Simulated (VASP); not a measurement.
Here is a VASP 6.6.1 calculation.

File INCAR:

```
  ALGO = Normal
  EDIFF = 1E-8
  ENCUT = 400
  GGA = CA
  GGA_COMPAT = False
  ISIF = 2
  ISMEAR = -1
  LASPH = True
  LCHARG = False
  LEFG = True
  LREAL = False
  LWAVE = False
  NBANDS = 20
  NELM = 120
  PREC = Accurate
  SIGMA = 0.05
```

File KPOINTS:

```
k-points
0
Gamma
  11 11 10
```

The input POSCAR:

```
TaRu
1.0
    3.0224700000      0.0000000000      0.0000000000
    0.0000000000      3.0224700000      0.0000000000
    0.0000000000      0.0000000000      3.3890000000
Ta Ru
1 1
Direct
    0.5000000000      0.5000000000      0.5000000000
    0.0000000000      0.0000000000      0.0000000000
```

Potentials or basis: VASP PAW LDA potentials, release 64 (Ta_pv, Ru_pv).

The run is started by

```bash
$ cat potpaw_LDA.64/Ta_pv/POTCAR potpaw_LDA.64/Ru_pv/POTCAR > POTCAR
$ mpirun -np 1 vasp_std > vasp.out
```

Problem. Predict the pressure.

Solution. -4.7 GPa.

Problem. What does it give for the band gap on the k mesh?

Solution. Zero (an odd number of electrons rules out a gap without spin polarisation).

Electric field gradients, principal values (V/Å²):
```tsv
atom	least	middle	greatest (by size)
1 Ta	-6.121	-6.121	12.242
2 Ru	-15.527	-15.527	31.053
```

Caveat: the cell differs from its parent crystal (equal xx and yy strain of -1 %); the cell stands under tension; without QUAD_EFG the Cq values of the log hold for a quadrupole moment of 1 mb, not for the nuclei; spin-orbit coupling is left out, which moves the levels of the heavy elements.

The VASP run behind this (2 atoms in its input) needed 17 s of wall time on one MPI rank of Intel Xeon 8481C. The host was shared with other jobs, which can slow a run.
